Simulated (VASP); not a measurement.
# SrCo3 (Pm-3m) in VASP: notebook, part 2 of 2

VASP 6.6.1. Earlier steps stand in the parts before.

**4. Single point, PBEsol, collinear spin, ferromagnetic start (17.08 Å³/atom)**

This run uses another cell than the first one, of 17.08 Å³/atom.

INCAR reads:

```
  ALGO = Normal
  EDIFF = 1E-6
  ENCUT = 520
  GGA = PS
  ISIF = 2
  ISMEAR = 0
  ISPIN = 2
  LASPH = T
  LCHARG = F
  LMAXMIX = 4
  LORBIT = 11
  LREAL = F
  LWAVE = F
  MAGMOM = 0 1.76 1.76 1.76
  NBANDS = 30
  NELM = 150
  PREC = Accurate
  SIGMA = 0.05
```

KPOINTS reads:

```
k-points
0
Gamma
  8 8 8
```

POSCAR reads:

```
SrCo3
1.0
    4.0881905278      0.0000000000      0.0000000000
    0.0000000000      4.0881905278      0.0000000000
    0.0000000000      0.0000000000      4.0881905278
Sr Co
1 3
Direct
    0.0000000000      0.0000000000      0.0000000000
    0.0000000000      0.5000000000      0.5000000000
    0.5000000000      0.5000000000      0.0000000000
    0.5000000000      0.0000000000      0.5000000000
```

Potentials or basis: VASP PAW PBE potentials, release 64 (Sr_sv, Co).

Started as:

```
cat potpaw_PBE.64/Sr_sv/POTCAR potpaw_PBE.64/Co/POTCAR > POTCAR
mpirun -np 1 vasp_std > vasp.out
```

OUTCAR:

```text
EDIFF = 1E-6
   ENCUT = 520
   GGA = PS
   ISIF = 2
   ISMEAR = 0
   ISPIN = 2
   LASPH = T
   LORBIT = 11
   LREAL = F
   NELM = 150
   PREC = Accurate

 ion  position               nearest neighbor table
   1  0.000  0.000  0.000-   2 2.89   3 2.89   4 2.89   2 2.89   4 2.89   2 2.89   3 2.89   2 2.89
                             3 2.89   4 2.89   4 2.89   3 2.89
   2  0.000  0.500  0.500-   1 2.89   3 2.89   4 2.89   1 2.89   3 2.89   1 2.89   4 2.89   1 2.89
                             3 2.89   4 2.89   3 2.89   4 2.89
   3  0.500  0.500  0.000-   1 2.89   2 2.89   4 2.89   2 2.89   4 2.89   1 2.89   4 2.89   4 2.89
                             1 2.89   2 2.89   2 2.89   1 2.89
   4  0.500  0.000  0.500-   1 2.89   2 2.89   3 2.89   1 2.89   3 2.89   2 2.89   3 2.89   3 2.89
                             1 2.89   2 2.89   1 2.89   2 2.89

  LATTYP: Found a simple cubic cell.
 ALAT       =     4.0881905278

  Lattice vectors:

 A1 = (   4.0881905278,   0.0000000000,   0.0000000000)
 A2 = (   0.0000000000,   4.0881905278,   0.0000000000)
 A3 = (   0.0000000000,   0.0000000000,   4.0881905278)

Analysis of symmetry for initial positions (statically):
=====================================================================
 Subroutine PRICEL returns:
 Original cell was already a primitive cell.

 Routine SETGRP: Setting up the symmetry group for a
 simple cubic supercell.

 Subroutine GETGRP returns: Found 48 space group operations
 (whereof 48 operations were pure point group operations)
 out of a pool of 48 trial point group operations.

The static configuration has the point symmetry O_h .

Analysis of symmetry for dynamics (positions and initial velocities):
=====================================================================
 Subroutine PRICEL returns:
 Original cell was already a primitive cell.

 Routine SETGRP: Setting up the symmetry group for a
 simple cubic supercell.

[... 168 lines left out ...]
  energy without entropy =      -21.05659249  energy(sigma->0) =      -21.06152378

 E-fermi :   5.5267     XC(G=0): -11.3597

 val. band max:        5.5131410110   @ k =   0.3750   0.2500   0.1250
 cond. band min:       5.5273314201   @ k =   0.3750   0.3750   0.1250
 fundamental gap:      0.0141904091
 Fermi energy:         5.5266718061

 spin component 1

 k-point     1 :       0.0000    0.0000    0.0000
  band No.  band energies     occupation
      1     -28.0206      1.00000
      2     -10.2162      1.00000
      3     -10.2162      1.00000
      4     -10.2162      1.00000
      5      -0.5381      1.00000
      6       2.2014      1.00000
[... 781 lines left out ...]
     29      14.7173      0.00000
     30      14.8979      0.00000

 [... further k-points ...]

 spin component 2

 k-point     1 :       0.0000    0.0000    0.0000
  band No.  band energies     occupation
      1     -28.0909      1.00000
      2     -10.3074      1.00000
      3     -10.3074      1.00000
      4     -10.3074      1.00000
      5      -0.5215      1.00000
      6       3.0797      1.00000
[... 781 lines left out ...]
     29      14.9157      0.00000
     30      15.1612      0.00000

 [... further k-points ...]

------------------------ aborting loop because EDIFF is reached ----------------------------------------

  FORCE on cell =-STRESS in cart. coord.  units (eV):
  Direction    XX          YY          ZZ          XY          YZ          ZX
  --------------------------------------------------------------------------------------
  -------------------------------------------------------------------------------------
  Total       -3.7895193     -3.7895193     -3.7895193     -0.0000000     -0.0000000      0.0000000
  in kB      -88.8589805    -88.8589805    -88.8589805     -0.0000000     -0.0000000      0.0000000
  external PRESSURE =     -88.8589805 kB  Pullay stress =       0.0000000 kB

 VOLUME and BASIS-vectors are now :
 -----------------------------------------------------------------------------
  energy-cutoff  :      520.00
  volume of cell :       68.33
      direct lattice vectors                 reciprocal lattice vectors
     4.088190528  0.000000000  0.000000000     0.244606995  0.000000000  0.000000000
     0.000000000  4.088190528  0.000000000     0.000000000  0.244606995  0.000000000
     0.000000000  0.000000000  4.088190528     0.000000000  0.000000000  0.244606995

 POSITION                                       TOTAL-FORCE (eV/Angst)
 -----------------------------------------------------------------------------------
      0.00000      0.00000      0.00000         0.000000      0.000000      0.000000
      0.00000      2.04410      2.04410         0.000000      0.000000      0.000000
      2.04410      2.04410      0.00000         0.000000      0.000000      0.000000
      2.04410      0.00000      2.04410         0.000000      0.000000      0.000000
 -----------------------------------------------------------------------------------
    total drift:                                0.000000      0.000000     -0.000000

  FREE ENERGIE OF THE ION-ELECTRON SYSTEM (eV)
  ---------------------------------------------------
  free  energy   TOTEN  =       -21.0664550655 eV

  energy  without entropy=      -21.0565924935  energy(sigma->0) =      -21.06152378

 total charge

# of ion       s       p       d       tot
------------------------------------------
    1        2.068   5.733   0.436   8.237
    2        0.413   0.235   7.261   7.909
    3        0.413   0.235   7.261   7.909
    4        0.413   0.235   7.261   7.909
--------------------------------------------------
tot          3.307   6.438  22.220  31.965

 magnetization (x)

# of ion       s       p       d       tot
------------------------------------------
    1       -0.006  -0.025  -0.082  -0.113
    2       -0.013  -0.020   1.549   1.517
    3       -0.013  -0.020   1.549   1.517
    4       -0.013  -0.020   1.549   1.517
--------------------------------------------------
tot         -0.045  -0.084   4.566   4.437
```

stdout:

```text
POSCAR found type information on POSCAR SrCo
 POSCAR found :  2 types and       4 ions
 scaLAPACK will be used
 -----------------------------------------------------------------------------
|                                                                             |
|                                                                             |
|     You enforced a specific xc type in the INCAR file but a different       |
|     I HOPE YOU KNOW WHAT YOU ARE DOING!                                     |
|                                                                             |
 -----------------------------------------------------------------------------

 LDA part: xc-table for (Slater+PW92), standard interpolation
 POSCAR, INCAR and KPOINTS ok, starting setup
 FFT: planning ... GRIDC
 FFT: planning ... GRID_SOFT
 FFT: planning ... GRID
 WAVECAR not read
 entering main loop
```

Run time: 91 s. Hardware: 1 thread of AMD EPYC 9R45 (Zen 5), shared host; peak memory 0.22 GiB.

Results:

```
Free energy                                           : -21.0665 eV
Pressure                                              : -8.9 GPa
Net moment                                            : 4.19 μB per cell
Site moments                                          : Sr -0.11; Co +1.52 μB
Valence electrons inside the program's atomic spheres : Sr 8.24; Co 7.91
```

Caveat: the cell stands under tension; the PAW data sets were made with another functional, which shifts forces and pressure a little.

**5. Single point, PBEsol, collinear spin, ferromagnetic start**

This run uses another cell than the first one, of 18.62 Å³/atom.

INCAR reads:

```
PREC = Accurate ; ENCUT = 520
EDIFF = 1E-7 ; ISMEAR = 0
SIGMA = 0.05 ; LREAL = F
LASPH = T ; NELM = 150
ALGO = Normal ; ISIF = 2
LWAVE = F ; LCHARG = F
ISPIN = 2 ; MAGMOM = 0 1.5 1.5 1.5
LORBIT = 11 ; LMAXMIX = 4
GGA = PS ; NBANDS = 30
```

KPOINTS reads:

```
regular mesh
0
Gamma
  8 8 8
```

POSCAR reads:

```
SrCo3
1.0
    4.2073943815      0.0000000000      0.0000000000
    0.0000000000      4.2073943815      0.0000000000
    0.0000000000      0.0000000000      4.2073943815
Sr Co
1 3
Direct
    0.0000000000      0.0000000000      0.0000000000
    0.0000000000      0.5000000000      0.5000000000
    0.5000000000      0.5000000000      0.0000000000
    0.5000000000      0.0000000000      0.5000000000
```

Potentials or basis: VASP PAW PBE potentials, release 64 (Sr_sv, Co).

Started as:

```
cat potpaw_PBE.64/Sr_sv/POTCAR potpaw_PBE.64/Co/POTCAR > POTCAR
mpirun -np 1 vasp_std > vasp.out
```

OUTCAR:

```text
PREC = Accurate
   ENCUT = 520
   EDIFF = 1E-7
   ISMEAR = 0
   LREAL = F
   LASPH = T
   NELM = 150
   ISIF = 2
   ISPIN = 2
   LORBIT = 11
   GGA = PS

 ion  position               nearest neighbor table
   1  0.000  0.000  0.000-   2 2.98   3 2.98   4 2.98   2 2.98   4 2.98   2 2.98   3 2.98   2 2.98
                             3 2.98   4 2.98   4 2.98   3 2.98
   2  0.000  0.500  0.500-   1 2.98   3 2.98   4 2.98   1 2.98   3 2.98   1 2.98   4 2.98   1 2.98
                             3 2.98   4 2.98   3 2.98   4 2.98
   3  0.500  0.500  0.000-   1 2.98   2 2.98   4 2.98   2 2.98   4 2.98   1 2.98   4 2.98   4 2.98
                             1 2.98   2 2.98   2 2.98   1 2.98
   4  0.500  0.000  0.500-   1 2.98   2 2.98   3 2.98   1 2.98   3 2.98   2 2.98   3 2.98   3 2.98
                             1 2.98   2 2.98   1 2.98   2 2.98

  LATTYP: Found a simple cubic cell.
 ALAT       =     4.2073943815

  Lattice vectors:

 A1 = (   4.2073943815,   0.0000000000,   0.0000000000)
 A2 = (   0.0000000000,   4.2073943815,   0.0000000000)
 A3 = (   0.0000000000,   0.0000000000,   4.2073943815)

Analysis of symmetry for initial positions (statically):
=====================================================================
 Subroutine PRICEL returns:
 Original cell was already a primitive cell.

 Routine SETGRP: Setting up the symmetry group for a
 simple cubic supercell.

 Subroutine GETGRP returns: Found 48 space group operations
 (whereof 48 operations were pure point group operations)
 out of a pool of 48 trial point group operations.

The static configuration has the point symmetry O_h .

Analysis of symmetry for dynamics (positions and initial velocities):
=====================================================================
 Subroutine PRICEL returns:
 Original cell was already a primitive cell.

 Routine SETGRP: Setting up the symmetry group for a
 simple cubic supercell.

 Subroutine GETGRP returns: Found 48 space group operations
 (whereof 48 operations were pure point group operations)
 out of a pool of 48 trial point group operations.

The dynamic configuration has the point symmetry O_h .

Analysis of structural, dynamic, and magnetic symmetry:
=====================================================================
 Subroutine PRICEL returns:
 Original cell was already a primitive cell.

 Routine SETGRP: Setting up the symmetry group for a
 simple cubic supercell.

 Subroutine GETGRP returns: Found 48 space group operations
 (whereof 48 operations were pure point group operations)
 out of a pool of 48 trial point group operations.

The overall configuration has the point symmetry O_h .

 Subroutine INISYM returns: Found 48 space group operations
 (whereof 48 operations are pure point group operations),
 and found     1 'primitive' translations

----------------------------------------------------------------------------------------

                                     Primitive cell

  volume of cell :      74.4800

  direct lattice vectors                    reciprocal lattice vectors
     4.207394382  0.000000000  0.000000000     0.237676792  0.000000000  0.000000000
[... 89 lines left out ...]
   NELM   =    150;   NELMIN=  2; NELMDL= -5     # of ELM steps
   EDIFF  = 0.1E-06   stopping-criterion for ELM
   LREAL  =      F    real-space projection
   EDIFFG = 0.1E-05   stopping-criterion for IOM
   NSW    =      0    number of steps for IOM
   IBRION =     -1    ionic relax: 0-MD 1-quasi-New 2-CG
   NFREE  =      0    steps in history (QN), initial steepest desc. (CG)
   ISIF   =      2    stress and relaxation
   ISYM   =      2    0-nonsym 1-usesym 2-fastsym
   POTIM  = 0.5000    time-step for ionic-motion
   TEBEG  =    0.0;   TEEND  =   0.0 temperature during run
   PSTRESS=    0.0 pullay stress
   NELECT =      37.0000    total number of electrons
   NUPDOWN=      -1.0000    fix difference up-down
   EMIN   =  10.00;   EMAX   =-10.00  energy-range for DOS
   EFERMI =   0.00;   METHOD = LEGACY
   ISMEAR =     0;   SIGMA  =   0.05  broadening in eV -4-tet -1-fermi 0-gaus
   EFERMI_NEDOS =   21; number of points for ismear=-14 and -15
   IALGO  =     38    algorithm
   IMIX   =      4    mixing-type and parameters
     AMIX     =   0.40;   BMIX     =  1.00
     AMIX_MAG =   1.60;   BMIX_MAG =  1.00
  volume/ion in A,a.u.               =      18.62       125.65
  Fermi-wavevector in a.u.,A,eV,Ry     =   1.296569  2.450159 22.872622  1.681090
  Thomas-Fermi vector in A             =   2.428017
   LORBIT       =     11    0 simple, 1 ext, 2 COOP (PROOUT), +10 PAW based schemes
   GGA     = PS    functional components
   LHFCALC =     F    Hartree Fock is set to
   AEXX    =    0.0000 exact exchange contribution
   IVDW    =     0    specifies the selected vdW correction
   LEPSILON=     F    determine dielectric tensor
   LRPA    =     F    only Hartree local field effects (RPA)
 spin polarized calculation
 Gauss-broadening in eV      SIGMA  =   0.05
  energy-cutoff  :      520.00
  volume of cell :       74.48
 maximum number of plane-waves:      2022
 NGX is ok and might be reduce to    32

 number of electron      36.9999979 magnetization       4.3315272

 Free energy of the ion-electron system (eV)
  ---------------------------------------------------
  ext. energy  EPLUGINS =         0.00000000
  ---------------------------------------------------
  free energy    TOTEN  =       -20.65729758 eV

  energy without entropy =      -20.64634234  energy(sigma->0) =      -20.65181996

 E-fermi :   4.8425     XC(G=0): -10.9336

 val. band max:        4.8422025928   @ k =   0.2500   0.2500   0.0000
 cond. band min:       4.8435739830   @ k =   0.3750   0.3750   0.0000
 fundamental gap:      0.0013713902
 Fermi energy:         4.8425093014

 spin component 1

 k-point     1 :       0.0000    0.0000    0.0000
  band No.  band energies     occupation
      1     -28.8853      1.00000
      2     -11.0469      1.00000
      3     -11.0469      1.00000
      4     -11.0469      1.00000
      5      -0.9770      1.00000
      6       1.7294      1.00000
[... 781 lines left out ...]
     29      13.3585      0.00000
     30      13.6510      0.00000

 [... further k-points ...]

 spin component 2

 k-point     1 :       0.0000    0.0000    0.0000
  band No.  band energies     occupation
      1     -28.9525      1.00000
      2     -11.1357      1.00000
      3     -11.1357      1.00000
      4     -11.1357      1.00000
      5      -0.9791      1.00000
      6       2.6833      1.00000
[... 781 lines left out ...]
     29      13.5478      0.00000
     30      13.8884      0.00000

 [... further k-points ...]

------------------------ aborting loop because EDIFF is reached ----------------------------------------

  FORCE on cell =-STRESS in cart. coord.  units (eV):
  Direction    XX          YY          ZZ          XY          YZ          ZX
  --------------------------------------------------------------------------------------
  -------------------------------------------------------------------------------------
  Total       -5.6007368     -5.6007368     -5.6007368     -0.0000000      0.0000000      0.0000000
  in kB     -120.4803111   -120.4803111   -120.4803111     -0.0000000      0.0000000      0.0000000
  external PRESSURE =    -120.4803111 kB  Pullay stress =       0.0000000 kB

 VOLUME and BASIS-vectors are now :
 -----------------------------------------------------------------------------
  energy-cutoff  :      520.00
  volume of cell :       74.48
      direct lattice vectors                 reciprocal lattice vectors
     4.207394382  0.000000000  0.000000000     0.237676792  0.000000000  0.000000000
     0.000000000  4.207394382  0.000000000     0.000000000  0.237676792  0.000000000
     0.000000000  0.000000000  4.207394382     0.000000000  0.000000000  0.237676792

 POSITION                                       TOTAL-FORCE (eV/Angst)
 -----------------------------------------------------------------------------------
      0.00000      0.00000      0.00000         0.000000      0.000000      0.000000
      0.00000      2.10370      2.10370         0.000000      0.000000      0.000000
      2.10370      2.10370      0.00000         0.000000      0.000000      0.000000
      2.10370      0.00000      2.10370         0.000000      0.000000      0.000000
 -----------------------------------------------------------------------------------
    total drift:                                0.000000     -0.000000     -0.000000

  FREE ENERGIE OF THE ION-ELECTRON SYSTEM (eV)
  ---------------------------------------------------
  free  energy   TOTEN  =       -20.6572975826 eV

  energy  without entropy=      -20.6463423397  energy(sigma->0) =      -20.65181996

 total charge

# of ion       s       p       d       tot
------------------------------------------
    1        2.059   5.731   0.368   8.158
    2        0.396   0.206   7.238   7.840
    3        0.396   0.206   7.238   7.840
    4        0.396   0.206   7.238   7.840
--------------------------------------------------
tot          3.248   6.348  22.082  31.678

 magnetization (x)

# of ion       s       p       d       tot
------------------------------------------
    1       -0.005  -0.024  -0.078  -0.107
    2       -0.012  -0.020   1.610   1.578
    3       -0.012  -0.020   1.610   1.578
    4       -0.012  -0.020   1.610   1.578
--------------------------------------------------
tot         -0.041  -0.083   4.752   4.628
```

OSZICAR:

```text
N       E                     dE             d eps       ncg     rms          rms(c)
DAV:   1     0.274044844243E+03    0.27404E+03   -0.16048E+04  4200   0.138E+03
DAV:   2    -0.543512190855E+01   -0.27948E+03   -0.26409E+03  4236   0.311E+02
DAV:   3    -0.249942269038E+02   -0.19559E+02   -0.18323E+02  4952   0.958E+01
DAV:   4    -0.258656322259E+02   -0.87141E+00   -0.86451E+00  6206   0.164E+01
DAV:   5    -0.258847857808E+02   -0.19154E-01   -0.19135E-01  5564   0.222E+00    0.570E+01
DAV:   6    -0.375967137270E+02   -0.11712E+02   -0.10062E+02  5010   0.125E+02    0.476E+01
DAV:   7    -0.205841332865E+02    0.17013E+02   -0.10188E+02  4692   0.777E+01    0.123E+01
DAV:   8    -0.206953717188E+02   -0.11124E+00   -0.18540E+00  5398   0.796E+00    0.986E+00
DAV:   9    -0.207195450210E+02   -0.24173E-01   -0.99669E-02  6520   0.203E+00    0.713E+00
DAV:  10    -0.206604319296E+02    0.59113E-01   -0.10440E-01  4824   0.348E+00    0.254E+00
DAV:  11    -0.206570098398E+02    0.34221E-02   -0.22423E-02  5704   0.137E+00    0.869E-01
DAV:  12    -0.206577733079E+02   -0.76347E-03   -0.23951E-03  5776   0.433E-01    0.559E-01
DAV:  13    -0.206575432770E+02    0.23003E-03   -0.85123E-04  5988   0.349E-01    0.372E-01
DAV:  14    -0.206573256529E+02    0.21762E-03   -0.45838E-04  6464   0.192E-01    0.196E-01
DAV:  15    -0.206572950920E+02    0.30561E-04   -0.91401E-05  5702   0.106E-01    0.975E-02
DAV:  16    -0.206572990343E+02   -0.39423E-05   -0.35471E-05  5856   0.557E-02    0.597E-02
DAV:  17    -0.206572974967E+02    0.15377E-05   -0.37630E-06  5662   0.188E-02    0.261E-02
DAV:  18    -0.206572975826E+02   -0.85934E-07   -0.49512E-07  4924   0.460E-03
   1 F= -.20657298E+02 E0= -.20651820E+02  d E =-.109552E-01  mag=     4.3309
```

Run time: 1.7 min. Hardware: 1 thread of AMD EPYC 9R45 (Zen 5), shared host; peak memory 0.25 GiB.

Results:

- Free energy: -20.6573 eV
- Pressure: -12.0 GPa
- Net moment: 4.33 μB per cell
- Site moments: Sr -0.11; Co +1.58 μB
- Valence electrons inside the program's atomic spheres: Sr 8.16; Co 7.84

Caveat: the cell stands under tension; the PAW data sets were made with another functional, which shifts forces and pressure a little.

**6. Summary**

| cell | gap on the mesh (eV) | pressure (GPa) | moment (μB) |
| --- | --- | --- | --- |
| a = 3.947 Å, 4 atoms | none | -2.0 | 4.12 |
| a = 3.962 Å, 4 atoms | none | -2.9 | 4.14 |
| a = 4.088 Å, 4 atoms | none | -8.9 | 4.19 |
| a = 4.207 Å, 4 atoms | none | -12.0 | 4.33 |

Alike in all rows: task single point; level PBEsol; potentials or basis VASP PAW PBE potentials, release 64 (Sr_sv, Co); spin collinear, ferromagnetic start; k mesh 8 × 8 × 8; cutoff (eV) 520; smearing gaussian 0.05 eV.

Caveats: the PAW data sets were made with another functional, which shifts forces and pressure a little; the cell stands under tension (at least some runs).

Total energies depend on the potentials used, so only differences within one code and one set of settings carry meaning.
